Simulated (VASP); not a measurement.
Input of a VASP 6.6.1 run:

File INCAR:

```
ALGO     = Normal         # electronic algorithm
EDIFF    = 1E-6           # SCF threshold, eV
ENCUT    = 500            # plane-wave cutoff, eV
GGA      = PS             # functional
GGA_COMPAT= F            
ISIF     = 2              # what is computed and relaxed
ISMEAR   = 0              # smearing method
LASPH    = T              # aspherical terms in the spheres
LCHARG   = F              # write CHGCAR
LREAL    = F              # projectors in reciprocal space
LWAVE    = F              # write WAVECAR
NBANDS   = 14             # bands
NELM     = 120            # most SCF steps
PREC     = Accurate       # precision mode
SIGMA    = 0.05           # smearing width, eV
```

KPOINTS

```
k-points
0
Gamma
  6 6 4
```

The input POSCAR:

```
RaB
1.0
    4.2327907899      0.0000000000      0.0000000000
   -2.1163953950      3.6657043530      0.0000000000
    0.0000000000      0.0000000000      3.7695083325
Ra B
1 1
Direct
    0.0000000000      0.0000000000      0.0000000000
    0.6666666667      0.3333333333      0.5000000000
```

Potentials or basis: VASP PAW PBE potentials, release 64 (Ra_sv, B).

Run with:

```bash
$ cat potpaw_PBE.64/Ra_sv/POTCAR potpaw_PBE.64/B/POTCAR > POTCAR
$ mpirun -np 1 vasp_std > vasp.out
```

Problem. Estimate the band gap on the k mesh.

Solution. Zero (an odd number of electrons rules out a gap without spin polarisation).

Problem. Predict the pressure.

Solution. 0.0 GPa.

Caveat: the k points lie up to 0.42 Å⁻¹ apart, too coarse for converged energies and pressures of a metal; the PAW data sets were made with another functional, which shifts forces and pressure a little; spin-orbit coupling is left out, which moves the levels of the heavy elements; an odd number of electrons without spin polarisation forces a metal; a magnetic or distorted state may lie lower.

The PBEsol single point behind this (2 atoms in its input) took 14 s of wall time on one MPI rank of AMD EPYC 7R13 (Zen 3). The host was shared with other jobs.
